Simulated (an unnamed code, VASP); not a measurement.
# Two plane-wave programs on TiAl3

```
Ti Al
1.0
    -3.81555    0.00000    0.00000
     0.00000   -3.81555    0.00000
     0.00000    0.00000   16.95799
Ti Al
4 12
Direct
  0.00000 0.00000 0.94579
  0.50000 0.50000 0.69358
  0.00000 0.00000 0.44137
  0.50000 0.50000 0.18916
  0.00000 0.00000 0.18916
  0.50000 0.50000 0.94579
  0.00000 0.00000 0.69358
  0.50000 0.50000 0.44137
  0.50000 0.00000 0.31526
  0.00000 0.50000 0.06305
  0.50000 0.00000 0.81969
  0.00000 0.50000 0.56748
  0.00000 0.50000 0.31526
  0.50000 0.00000 0.06305
  0.00000 0.50000 0.81969
  0.50000 0.00000 0.56748
```

Alike in both runs: task single point; functional PBEsol; k mesh 12 × 12 × 3; occupations gaussian, width 0.15 eV; no spin polarisation.

```csv
,VASP,unnamed code
version,VASP 6.6.1,unnamed code
potentials or method,"VASP PAW PBE potentials, release 64 (Ti_sv, Al)","scalar-relativistic, plane waves, PAW"
plane-wave cutoff (eV),520,420
valence electrons in the cell,84,84
```

VASP gave:

```
gap on the k mesh at the Fermi level (eV)                     : none
pressure (GPa)                                                : 1.2
traceless stress, the component that is largest in VASP (GPa) : 0.98
rms of the force components (eV/Å)                            : 0.189
```

Problem. What did the unnamed code give for the same quantities?

Solution. gap on the k mesh at the Fermi level (eV): none; pressure (GPa): 1.1; traceless stress, the component that is largest in VASP (GPa): 1.02; rms of the force components (eV/Å): 0.190.

VASP's potentials were made for PBE, not for PBEsol. Atom by atom the forces differ by 0.002 eV/Å (rms over components). A gap of «none» marks a metal or a gap that the smearing closes. The functional is the same, so the differences come from potentials, cutoffs and numerics.

Run times:

- unnamed code: 13 s of wall time on 2 threads of an AMD EPYC 9R45 (Zen 5), started by `dft run input.yaml --threads 2 --pin off --max-ram 5120MiB --backend cpu --events-out ev --progress --plain --runs-dir out`.

Each run was timed once on a host shared with other jobs, which can slow it. A time includes anything else that the run computed. The unnamed code was a development build. These times show the scale of the cost.
